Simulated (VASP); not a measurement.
# Sn (Im-3m) in VASP: single point with PBEsol+D3(BJ)

Aim: the single point of Sn with PBEsol+D3(BJ).

All numbers are computed with VASP 6.6.1; they aren't measurements. Logs are shortened: lines on timing, memory, paths and dates and some standing lists are left out, and cuts for length are marked.

### 1 The cell of the first run

It takes space group Im-3m (No. 229, cubic). The conventional cell has a = 2.977 Å, b = 2.977 Å, c = 2.977 Å, α = 90.00°, β = 90.00°, γ = 90.00°. Sn (site symmetry m-3m) has 14 Sn at 2.58 to 2.98 Å within 3.4 Å.

This isn't the form of Sn at room conditions, which is tetragonal (white tin).

### 2 Single point, PBEsol+D3(BJ)

Contents of INCAR:

```
PREC     = Accurate       # precision mode
ENCUT    = 500            # plane-wave cutoff, eV
EDIFF    = 1E-6           # SCF threshold, eV
ISMEAR   = 0              # smearing method
SIGMA    = 0.1            # smearing width, eV
LREAL    = False          # projectors in reciprocal space
LASPH    = True           # aspherical terms in the spheres
NELM     = 120            # most SCF steps
ALGO     = Normal         # electronic algorithm
ISIF     = 2              # what is computed and relaxed
LWAVE    = False          # write WAVECAR
LCHARG   = True           # write CHGCAR
GGA      = PS             # functional
IVDW     = 12             # dispersion correction
LELF     = True           # ELF
LVHAR    = True         
NBANDS   = 13             # bands
GGA_COMPAT= False
```

Contents of KPOINTS:

```
regular mesh
0
Gamma
  16 16 16
```

Contents of POSCAR:

```
Sn
1.0
   -1.4884020097      1.4884020097      1.4884020097
    1.4884020097     -1.4884020097      1.4884020097
    1.4884020097      1.4884020097     -1.4884020097
Sn
1
Direct
    0.0000000000      0.0000000000      0.0000000000
```

Potentials or basis: VASP PAW PBE potentials, release 64 (Sn_d).

The run is started by

```sh
$ cat potpaw_PBE.64/Sn_d/POTCAR > POTCAR
$ mpirun -np 1 vasp_std > vasp.out
```

OUTCAR:

```text
PREC = Accurate
   ENCUT = 500
   EDIFF = 1E-6
   ISMEAR = 0
   LREAL = False
   LASPH = True
   NELM = 120
   ISIF = 2
   GGA = PS
   IVDW = 12
 IVDW          = 12

 ion  position               nearest neighbor table
   1  0.000  0.000  0.000-

  LATTYP: Found a body centered cubic cell.
 ALAT       =     2.9768040194

  Lattice vectors:

 A1 = (  -1.4884020097,   1.4884020097,   1.4884020097)
 A2 = (   1.4884020097,  -1.4884020097,   1.4884020097)
 A3 = (   1.4884020097,   1.4884020097,  -1.4884020097)

Analysis of symmetry for initial positions (statically):
=====================================================================
 Subroutine PRICEL returns:
 Original cell was already a primitive cell.

 Routine SETGRP: Setting up the symmetry group for a
 body centered cubic supercell.

 Subroutine GETGRP returns: Found 48 space group operations
 (whereof 48 operations were pure point group operations)
 out of a pool of 48 trial point group operations.

The static configuration has the point symmetry O_h .

Analysis of symmetry for dynamics (positions and initial velocities):
=====================================================================
 Subroutine PRICEL returns:
 Original cell was already a primitive cell.

 Routine SETGRP: Setting up the symmetry group for a
 body centered cubic supercell.

 Subroutine GETGRP returns: Found 48 space group operations
 (whereof 48 operations were pure point group operations)
 out of a pool of 48 trial point group operations.

The dynamic configuration has the point symmetry O_h .

 Subroutine INISYM returns: Found 48 space group operations
 (whereof 48 operations are pure point group operations),
 and found     1 'primitive' translations

----------------------------------------------------------------------------------------

                                     Primitive cell

  volume of cell :      13.1893

  direct lattice vectors                    reciprocal lattice vectors
    -1.488402010  1.488402010  1.488402010     0.000000000  0.335930748  0.335930748
     1.488402010 -1.488402010  1.488402010     0.335930748  0.000000000  0.335930748
     1.488402010  1.488402010 -1.488402010     0.335930748  0.335930748  0.000000000

  length of vectors
     2.577987903  2.577987903  2.577987903     0.475077819  0.475077819  0.475077819

  position of ions in fractional coordinates (direct lattice)
[... 83 lines left out ...]
   ISIF   =      2    stress and relaxation
   ISYM   =      2    0-nonsym 1-usesym 2-fastsym
   POTIM  = 0.5000    time-step for ionic-motion
   TEBEG  =    0.0;   TEEND  =   0.0 temperature during run
   PSTRESS=    0.0 pullay stress
   NELECT =      14.0000    total number of electrons
   NUPDOWN=      -1.0000    fix difference up-down
   EMIN   =  10.00;   EMAX   =-10.00  energy-range for DOS
   EFERMI =   0.00;   METHOD = LEGACY
   ISMEAR =     0;   SIGMA  =   0.10  broadening in eV -4-tet -1-fermi 0-gaus
   EFERMI_NEDOS =   21; number of points for ismear=-14 and -15
   IALGO  =     38    algorithm
   IMIX   =      4    mixing-type and parameters
     AMIX     =   0.40;   BMIX     =  1.00
     AMIX_MAG =   1.60;   BMIX_MAG =  1.00
  volume/ion in A,a.u.               =      13.19        89.01
  Fermi-wavevector in a.u.,A,eV,Ry     =   1.669977  3.155800 37.944262  2.788825
  Thomas-Fermi vector in A             =   2.755556
   LORBIT       =      0    0 simple, 1 ext, 2 COOP (PROOUT), +10 PAW based schemes
   GGA     = PS    functional components
   LHFCALC =     F    Hartree Fock is set to
   AEXX    =    0.0000 exact exchange contribution
   IVDW    =    12    specifies the selected vdW correction
   LEPSILON=     F    determine dielectric tensor
   LRPA    =     F    only Hartree local field effects (RPA)
 non-spin polarized calculation
 Gauss-broadening in eV      SIGMA  =   0.10
  energy-cutoff  :      500.00
  volume of cell :       13.19
 maximum number of plane-waves:       370
   NGX =  9   NGY =  9   NGZ =  9

 number of electron      13.9999992 magnetization

 Free energy of the ion-electron system (eV)
  ---------------------------------------------------
  ext. energy  EPLUGINS =         0.00000000
  ---------------------------------------------------
  free energy    TOTEN  =        -0.04998215 eV

  energy without entropy =       -0.04783531  energy(sigma->0) =       -0.04890873

 E-fermi :  20.7350     XC(G=0): -14.4063

 val. band max:       20.6666745727   @ k =   0.5000   0.5000   0.3125
 cond. band min:      20.7500272238   @ k =   0.3125   0.0000   0.0000
 fundamental gap:      0.0833526510
 Fermi energy:        20.7349602954

 k-point     1 :       0.0000    0.0000    0.0000
  band No.  band energies     occupation
      1      -2.6661      2.00000
      2      -2.6661      2.00000
      3      -2.6661      2.00000
      4      -1.6992      2.00000
      5      -1.6992      2.00000
      6       1.8277      2.00000
      7      32.8889      0.00000
      8      32.8889      0.00000
      9      32.8889      0.00000
     10      38.1014      0.00000
     11      38.1014      0.00000
     12      38.1014      0.00000
     13      39.8193      0.00000
[... 354 lines left out ...]
  band No.  band energies     occupation
      1      -2.9541      2.00000
      2      -2.6557      2.00000
      3      -1.8590      2.00000
      4      -1.8347      2.00000
      5      -1.5077      2.00000
      6       7.8169      2.00000
      7      20.0432      2.00000
      8      22.2085      0.00000
      9      28.0471      0.00000
     10      34.1329      0.00000
     11      37.4021      0.00000
     12      40.6108      0.00000
     13      43.7953      0.00000

 [... further k-points ...]

------------------------ aborting loop because EDIFF is reached ----------------------------------------

 Edisp (eV)   -0.81492

 E8    (eV) :    -0.5754

  FORCE on cell =-STRESS in cart. coord.  units (eV):
  Direction    XX          YY          ZZ          XY          YZ          ZX
  --------------------------------------------------------------------------------------
  -------------------------------------------------------------------------------------
  Total      15.68006    15.68006    15.68006     0.00000     0.00000     0.00000
  in kB    1904.74873  1904.74873  1904.74873     0.00000     0.00000     0.00000
  external pressure =     1904.75 kB  Pullay stress =        0.00 kB

 VOLUME and BASIS-vectors are now :
 -----------------------------------------------------------------------------
  energy-cutoff  :      500.00
  volume of cell :       13.19
      direct lattice vectors                 reciprocal lattice vectors
    -1.488402010  1.488402010  1.488402010     0.000000000  0.335930748  0.335930748
     1.488402010 -1.488402010  1.488402010     0.335930748  0.000000000  0.335930748
     1.488402010  1.488402010 -1.488402010     0.335930748  0.335930748  0.000000000

 POSITION                                       TOTAL-FORCE (eV/Angst)
 -----------------------------------------------------------------------------------
      0.00000      0.00000      0.00000        -0.000000      0.000000     -0.000000
 -----------------------------------------------------------------------------------
    total drift:                                0.000000     -0.000000      0.000000

  FREE ENERGIE OF THE ION-ELECTRON SYSTEM (eV)
  ---------------------------------------------------
  free  energy   TOTEN  =        -0.8649001777 eV

  energy  without entropy=       -0.8627533429  energy(sigma->0) =       -0.86382676
```

OSZICAR:

```text
N       E                     dE             d eps       ncg     rms          rms(c)
DAV:   1     0.761259043331E+02    0.76126E+02   -0.65174E+03  4138   0.196E+03
DAV:   2     0.326864063234E+01   -0.72857E+02   -0.69517E+02  4060   0.337E+02
DAV:   3    -0.229173304896E+00   -0.34978E+01   -0.34800E+01  4451   0.637E+01
DAV:   4    -0.275094733650E+00   -0.45921E-01   -0.45908E-01  4460   0.708E+00
DAV:   5    -0.276047109408E+00   -0.95238E-03   -0.95236E-03  4618   0.102E+00    0.538E+00
DAV:   6    -0.131542816288E+00    0.14450E+00   -0.33644E-02  5910   0.476E+00    0.298E+00
DAV:   7    -0.520937927356E-01    0.79449E-01   -0.34110E-02  5754   0.407E+00    0.141E-01
DAV:   8    -0.500533230745E-01    0.20405E-02   -0.16512E-03  4723   0.808E-01    0.354E-02
DAV:   9    -0.500064221405E-01    0.46901E-04   -0.91268E-05  4685   0.128E-01    0.486E-02
DAV:  10    -0.499813198398E-01    0.25102E-04   -0.84868E-06  4660   0.586E-02    0.388E-03
DAV:  11    -0.499821484889E-01   -0.82865E-06   -0.20445E-07  2945   0.767E-03
   1 F= -.86490018E+00 E0= -.86382676E+00  d E =-.214683E-02
```

stdout:

```text
POSCAR found type information on POSCAR Sn
 POSCAR found :  1 types and       1 ions
 scaLAPACK will be used
 -----------------------------------------------------------------------------
|                                                                             |
|                                                                             |
|     You enforced a specific xc type in the INCAR file but a different       |
|     I HOPE YOU KNOW WHAT YOU ARE DOING!                                     |
|                                                                             |
 -----------------------------------------------------------------------------

 LDA part: xc-table for (Slater+PW92), standard interpolation
 POSCAR, INCAR and KPOINTS ok, starting setup
 FFT: planning ... GRIDC
 FFT: planning ... GRID_SOFT
 FFT: planning ... GRID
 WAVECAR not read
 entering main loop
```

It took 15 s on 1 thread of Intel Xeon 8481C, shared host; peak memory 0.15 GiB.

Results:

```yaml
Free_energy: -0.8649 eV
Pressure: 190.5 GPa
Band_gap_on_the_k_mesh: zero (bands 7 and 8 overlap by 17.18 eV)
Dispersion_energy_per_atom: -0.815 eV
```

Caveat: the cell stands under pressure; the PAW data sets were made with another functional, which shifts forces and pressure a little; spin-orbit coupling is left out, which moves the levels of the heavy elements.

The gap in the log of VASP goes by the Fermi energy; the results here count the filled bands.